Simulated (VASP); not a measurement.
# SiC3 (P-6m2) in VASP: relaxation of cell and atoms with PBE

Aim: the relaxation of cell and atoms of SiC3 with PBE.

Everything below comes from runs of VASP 6.6.1. Logs are shortened: lines on timing, memory, paths and dates and some standing lists are left out, and cuts for length are marked.

## Step 1: The cell of the first run

The structure is hexagonal, space group P-6m2 (No. 187). Conventional cell: a = 3.241 Å, b = 3.241 Å, c = 4.951 Å, α = 90.00°, β = 90.00°, γ = 120.00°. Within 1.9 Å of Si (site symmetry -6m2) lie 2 C at 1.39 Å. Within 1.9 Å of C (site symmetry 3m) lie 1 Si at 1.39 Å. C (site symmetry -6m2) has 6 C at 2.16 Å within 2.9 Å.

The cell was generated, and may not be a known phase.

## Step 2: Relaxation of cell and atoms, PBE

Input file INCAR:

```
  PREC = Accurate
  ENCUT = 800
  EDIFF = 1E-7
  ISMEAR = 0
  SIGMA = 0.1
  LREAL = False
  LASPH = True
  NELM = 300
  ALGO = All
  ISIF = 3
  LWAVE = False
  LCHARG = False
  GGA = PE
  IBRION = 2
  NSW = 90
  EDIFFG = -0.04
  GGA_COMPAT = False
  NELMIN = 4
  ISEARCH = 1
  KPAR = 4
```

Input file KPOINTS:

```
regular mesh
0
Gamma
  6 6 4
```

Input file POSCAR:

```
SiC3
1.0
    3.2405592200      0.0000000000      0.0000000000
   -1.6202796100      2.8064066000      0.0000000000
    0.0000000000      0.0000000000      4.9510651000
Si C
1 3
Direct
    0.0000000000      0.0000000000      0.0000000000
    0.0000000000      0.0000000000      0.7199185100
    0.0000000000      0.0000000000      0.2800814900
    0.6666666700      0.3333333300      0.5000000000
```

Potentials or basis: VASP PAW PBE potentials, release 64 (Si, C).

Command:

```bash
$ cat potpaw_PBE.64/Si/POTCAR potpaw_PBE.64/C/POTCAR > POTCAR
$ mpirun -np 4 vasp_std > vasp.out
```

OUTCAR:

```text
PREC = Accurate
   ENCUT = 800
   EDIFF = 1E-7
   ISMEAR = 0
   LREAL = False
   LASPH = True
   NELM = 300
   ISIF = 3
   GGA = PE
   IBRION = 2
   NSW = 90
   EDIFFG = -0.04
   NELMIN = 4

 ion  position               nearest neighbor table
   1  0.000  0.000  0.000-   2 1.39   3 1.39
   2  0.000  0.000  0.720-   1 1.39
   3  0.000  0.000  0.280-   1 1.39
   4  0.667  0.333  0.500-

  LATTYP: Found a hexagonal cell.
 ALAT       =     3.2405592200
 C/A-ratio  =     1.5278428086

  Lattice vectors:

 A1 = (   3.2405592200,   0.0000000000,   0.0000000000)
 A2 = (  -1.6202796100,   2.8064066000,   0.0000000000)
 A3 = (   0.0000000000,   0.0000000000,   4.9510651000)

Analysis of symmetry for initial positions (statically):
=====================================================================
 Subroutine PRICEL returns:
 Original cell was already a primitive cell.

 Routine SETGRP: Setting up the symmetry group for a
 hexagonal supercell.

 Subroutine GETGRP returns: Found 12 space group operations
 (whereof 12 operations were pure point group operations)
 out of a pool of 24 trial point group operations.

The static configuration has the point symmetry D_3h.

Analysis of symmetry for dynamics (positions and initial velocities):
=====================================================================
 Subroutine PRICEL returns:
 Original cell was already a primitive cell.

 Routine SETGRP: Setting up the symmetry group for a
 hexagonal supercell.

 Subroutine GETGRP returns: Found 12 space group operations
 (whereof 12 operations were pure point group operations)
 out of a pool of 24 trial point group operations.

The dynamic configuration has the point symmetry D_3h.

 Subroutine INISYM returns: Found 12 space group operations
 (whereof 12 operations are pure point group operations),
 and found     1 'primitive' translations

----------------------------------------------------------------------------------------

                                     Primitive cell

  volume of cell :      45.0266

  direct lattice vectors                    reciprocal lattice vectors
     3.240559220  0.000000000  0.000000000     0.308588713  0.178163777  0.000000000
    -1.620279610  2.806406600  0.000000000     0.000000000  0.356327554  0.000000000
     0.000000000  0.000000000  4.951065100     0.000000000  0.000000000  0.201976742

  length of vectors
     3.240559220  3.240559214  4.951065100     0.356327554  0.356327554  0.201976742

  position of ions in fractional coordinates (direct lattice)
     0.000000000  0.000000000  0.000000000
     0.000000000  0.000000000  0.719918510
     0.000000000  0.000000000  0.280081490
     0.666666670  0.333333330  0.500000000

  ion indices of the primitive-cell ions
   primitive index   ion index
                 1           1
                 2           2
                 3           3
                 4           4

----------------------------------------------------------------------------------------

 KPOINTS: regular mesh

Automatic generation of k-mesh.
 Grid dimensions read from file:
 generate k-points for:    6    6    4

 Generating k-lattice:

  Cartesian coordinates                     Fractional coordinates (reciprocal lattice)
     0.051431452  0.029693963  0.000000000     0.166666667  0.000000000  0.000000000
     0.000000000  0.059387926  0.000000000     0.000000000  0.166666667  0.000000000
     0.000000000  0.000000000  0.050494186     0.000000000  0.000000000  0.250000000

  Length of vectors
     0.059387926  0.059387926  0.050494186

  Shift w.r.t. Gamma in fractional coordinates (k-lattice)
     0.000000000  0.000000000  0.000000000

 Subroutine IBZKPT returns following result:
 ===========================================

 Found     21 irreducible k-points:

 Following reciprocal coordinates:
            Coordinates               Weight
  0.000000  0.000000  0.000000      1.000000
  0.166667  0.000000  0.000000      6.000000
  0.333333  0.000000  0.000000      6.000000
  0.500000  0.000000  0.000000      3.000000
  0.166667  0.166667  0.000000      6.000000
  0.333333  0.166667  0.000000     12.000000
[... 13 lines left out ...]
  0.333333  0.166667  0.500000     12.000000
  0.333333  0.333333  0.500000      2.000000
   k-points           NKPTS =     21   k-points in BZ     NKDIM =     21   number of bands    NBANDS=     12
   number of dos      NEDOS =    301   number of ions     NIONS =      4
   total plane-waves  NPLWV =  43200
   dimension x,y,z NGX =    30 NGY =   30 NGZ =   48
   dimension x,y,z NGXF=    60 NGYF=   60 NGZF=   96
   ions per type =               1   3
   NGX,Y,Z   is equivalent  to a cutoff of  15.39, 15.39, 16.12 a.u.
   NGXF,Y,Z  is equivalent  to a cutoff of  30.78, 30.78, 32.23 a.u.
 SYSTEM =  unknown system
   PREC   = accura    normal or accurate (medium, high low for compatibility)
   ISTART =      0    job   : 0-new  1-cont  2-samecut
   ICHARG =      2    charge: 1-file 2-atom 10-const
   ISPIN  =      1    spin polarized calculation?
   LNONCOLLINEAR =      F non collinear calculations
   LSORBIT =      F    spin-orbit coupling
   LASPH  =      T    aspherical Exc in radial PAW
   ENCUT  =  800.0 eV  58.80 Ry    7.67 a.u.   7.47  7.47 11.42*2*pi/ulx,y,z
   NELM   =    300;   NELMIN=  4; NELMDL= -5     # of ELM steps
   EDIFF  = 0.1E-06   stopping-criterion for ELM
   LREAL  =      F    real-space projection
   EDIFFG = -.4E-01   stopping-criterion for IOM
   NSW    =     90    number of steps for IOM
   IBRION =      2    ionic relax: 0-MD 1-quasi-New 2-CG
   NFREE  =      1    steps in history (QN), initial steepest desc. (CG)
   ISIF   =      3    stress and relaxation
   ISYM   =      2    0-nonsym 1-usesym 2-fastsym
   POTIM  = 0.5000    time-step for ionic-motion
   TEBEG  =    0.0;   TEEND  =   0.0 temperature during run
   PSTRESS=    0.0 pullay stress
   NELECT =      16.0000    total number of electrons
   NUPDOWN=      -1.0000    fix difference up-down
   EMIN   =  10.00;   EMAX   =-10.00  energy-range for DOS
   EFERMI =   0.00;   METHOD = LEGACY
   ISMEAR =     0;   SIGMA  =   0.10  broadening in eV -4-tet -1-fermi 0-gaus
   EFERMI_NEDOS =   21; number of points for ismear=-14 and -15
   IALGO  =     58    algorithm
   IMIX   =      4    mixing-type and parameters
     AMIX     =   0.40;   BMIX     =  1.00
     AMIX_MAG =   1.60;   BMIX_MAG =  1.00
  volume/ion in A,a.u.               =      11.26        75.96
  Fermi-wavevector in a.u.,A,eV,Ry     =   1.159556  2.191243 18.293990  1.344570
  Thomas-Fermi vector in A             =   2.296147
   LORBIT       =      0    0 simple, 1 ext, 2 COOP (PROOUT), +10 PAW based schemes
   GGA     = PE    functional components
   LHFCALC =     F    Hartree Fock is set to
   AEXX    =    0.0000 exact exchange contribution
   IVDW    =     0    specifies the selected vdW correction
   LEPSILON=     F    determine dielectric tensor
   LRPA    =     F    only Hartree local field effects (RPA)
 conjugate gradient relaxation of ions
 non-spin polarized calculation
 Gauss-broadening in eV      SIGMA  =   0.10
  energy-cutoff  :      800.00
  volume of cell :       45.03
 maximum number of plane-waves:      2339
 NGX is ok and might be reduce to    30

--------------------------------------- Ionic step        1  -------------------------------------------

 number of electron      16.0000000 magnetization

 Free energy of the ion-electron system (eV)
  ---------------------------------------------------
  ext. energy  EPLUGINS =         0.00000000
  ---------------------------------------------------
  free energy    TOTEN  =       -13.84821623 eV

  energy without entropy =      -13.84066834  energy(sigma->0) =      -13.84444229

------------------------ aborting loop because EDIFF is reached ----------------------------------------

  FORCE on cell =-STRESS in cart. coord.  units (eV):
  Direction    XX          YY          ZZ          XY          YZ          ZX
  --------------------------------------------------------------------------------------
  -------------------------------------------------------------------------------------
  Total       -5.9864494     -5.9864493     58.5513665      0.0000000      0.0000000     -0.0000000
  in kB     -213.0152532   -213.0152521   2083.4276584      0.0000000      0.0000000     -0.0000000
  external PRESSURE =     552.4657177 kB  Pullay stress =       0.0000000 kB

 VOLUME and BASIS-vectors are now :
 -----------------------------------------------------------------------------
  energy-cutoff  :      800.00
  volume of cell :       45.03
      direct lattice vectors                 reciprocal lattice vectors
     3.240559220  0.000000000  0.000000000     0.308588713  0.178163777  0.000000000
    -1.620279610  2.806406600  0.000000000     0.000000000  0.356327554  0.000000000
     0.000000000  0.000000000  4.951065100     0.000000000  0.000000000  0.201976742
[... 1365 lines left out ...]
 k-point    21 :       0.3333    0.3333    0.5000
  band No.  band energies     occupation
      1      -1.7487      2.00000
      2      -1.6527      2.00000
      3      -1.0526      2.00000
      4       1.9297      2.00000
      5       2.4821      2.00000
      6       2.4965      2.00000
      7       2.6913      2.00000
      8       4.7431      2.00000
      9       5.2871      2.00000
     10       6.3162      2.00000
     11       7.1495      1.76461
     12       7.4657      0.00102

[... ionic steps 4 to 38 ...]

--------------------------------------- Ionic step       39  -------------------------------------------

 number of electron      16.0000000 magnetization

------------------------ aborting loop because EDIFF is reached ----------------------------------------

  FORCE on cell =-STRESS in cart. coord.  units (eV):
  Direction    XX          YY          ZZ          XY          YZ          ZX
  --------------------------------------------------------------------------------------
  -------------------------------------------------------------------------------------
  Total       -0.2333281     -0.2333281      0.2592090      0.0000000      0.0000000     -0.0000000
  in kB      -11.5492487    -11.5492487     12.8302965      0.0000000      0.0000000     -0.0000000
  external PRESSURE =      -3.4227336 kB  Pullay stress =       0.0000000 kB

 VOLUME and BASIS-vectors are now :
 -----------------------------------------------------------------------------
  energy-cutoff  :      800.00
  volume of cell :       32.37
      direct lattice vectors                 reciprocal lattice vectors
     2.520830237 -0.000000000 -0.000000000     0.396694702  0.229031793  0.000000000
    -1.260415118  2.183103021  0.000000000     0.000000000  0.458063587 -0.000000000
    -0.000000000  0.000000000  5.881743326     0.000000000 -0.000000000  0.170017620
[... 39 lines left out ...]
 POSITION                                       TOTAL-FORCE (eV/Angst)
 -----------------------------------------------------------------------------------
      2.51471     -0.00000      0.00000        -0.000000      0.000000     -0.000000
     -0.00000      0.00000      2.04589         0.000000     -0.000000     -0.006208
     -0.00000      0.00000      3.84840        -0.000000      0.000000      0.006208
      1.25736      0.72594      2.94714        -0.000000     -0.000000      0.000000
 -----------------------------------------------------------------------------------
    total drift:                               -0.000003      0.000001      0.000000

  FREE ENERGIE OF THE ION-ELECTRON SYSTEM (eV)
  ---------------------------------------------------
  free  energy   TOTEN  =       -25.4823898139 eV

  energy  without entropy=      -25.4743363026  energy(sigma->0) =      -25.47836306

--------------------------------------- Ionic step       41  -------------------------------------------

 number of electron      16.0000000 magnetization

 Free energy of the ion-electron system (eV)
  ---------------------------------------------------
  ext. energy  EPLUGINS =         0.00000000
  ---------------------------------------------------
  free energy    TOTEN  =       -25.48252487 eV

  energy without entropy =      -25.47451572  energy(sigma->0) =      -25.47852030

 E-fermi :  10.5045     XC(G=0): -12.3070

 val. band max:       10.4859824830   @ k =   0.3333   0.0000   0.2500
 cond. band min:      10.5290687040   @ k =   0.1667   0.1667   0.5000
 fundamental gap:      0.0430862211
 Fermi energy:        10.5045203300

 k-point     1 :       0.0000    0.0000    0.0000
  band No.  band energies     occupation
      1     -11.9052      2.00000
      2      -4.5494      2.00000
      3      -3.4663      2.00000
      4       5.7505      2.00000
      5       5.8739      2.00000
      6       7.3184      2.00000
      7       7.3184      2.00000
      8      13.3980      0.00000
      9      13.3980      0.00000
     10      14.8245      0.00000
     11      14.8245      0.00000
     12      15.4077      0.00000
[... 320 lines left out ...]
 POSITION                                       TOTAL-FORCE (eV/Angst)
 -----------------------------------------------------------------------------------
     -0.00000      0.00000      0.00000        -0.000000      0.000000      0.000000
     -0.00000      0.00000      2.04781        -0.000000      0.000000      0.006085
     -0.00000      0.00000      3.85193         0.000000     -0.000000     -0.006085
      1.25754      0.72604      2.94987         0.000000     -0.000000      0.000000
 -----------------------------------------------------------------------------------
    total drift:                               -0.000003      0.000001      0.000000

  FREE ENERGIE OF THE ION-ELECTRON SYSTEM (eV)
  ---------------------------------------------------
  free  energy   TOTEN  =       -25.4825248730 eV

  energy  without entropy=      -25.4745147222  energy(sigma->0) =      -25.47851980

 reached required accuracy - stopping structural energy minimisation
```

Wall time 8.5 min (4 MPI ranks of AMD EPYC 9R45 (Zen 5), shared host); peak memory 0.24 GiB.

Results:

| Item | Value |
| --- | --- |
| Free energy | -25.4825 eV |
| Relaxed volume | 8.08 Å³/atom |
| Relaxed cell | a = 2.515 Å, b = 2.515 Å, c = 5.900 Å, α = 90.00°, β = 90.00°, γ = 120.00° |
| Space group after relaxing (to 0.1 Å) | P-6m2 (No. 187) |
| Pressure after relaxing | 0.3 GPa |
| Largest force after relaxing | 0.006 eV/Å |
| Band gap on the k mesh | zero (bands 8 and 9 overlap by 6.39 eV) |

Forces in eV/Å, atoms in the order of the input:
```
Si   0.000  0.000  0.000
C    0.000  0.000  0.006
C    0.000  0.000 -0.006
C    0.000  0.000  0.000
```

Stress tensor (GPa, compression positive):
```
0.17 0.00 0.00
0.00 0.17 0.00
0.00 0.00 0.44
```

Final structure:
```
Si C
1.0
     2.51508    0.00000    0.00000
    -1.25754    2.17813    0.00000
     0.00000    0.00000    5.89973
Si C
1 3
Cartesian
  0.0000 0.0000 0.0000
  0.0000 0.0000 2.0478
  0.0000 0.0000 3.8519
  1.2575 0.7260 2.9499
```

Levels at points of the mesh, in eV from the Fermi level:
```csv
k point,band 5,band 6,band 7,band 8,band 9,band 10,band 11,band 12
"(0.00, 0.00, 0.00)",-4.63,-3.19,-3.19,2.89,2.89,4.32,4.32,4.90
"(0.50, 0.00, 0.00)",-7.94,-6.54,-5.92,0.14,0.56,0.87,2.28,4.47
"(0.00, 0.00, 0.50)",-3.18,-3.18,0.09,2.86,2.86,4.34,4.34,4.55
"(0.50, 0.00, 0.50)",-6.53,-6.14,-4.97,-3.13,0.75,0.82,3.49,3.64
```

Caveat: the k points lie up to 0.48 Å⁻¹ apart in the final cell, too coarse for converged energies and pressures of a metal; the volume moved by over 15 % at a fixed basis, so the end points are rough.

The gap in the log of VASP goes by the Fermi energy; the results here count the filled bands.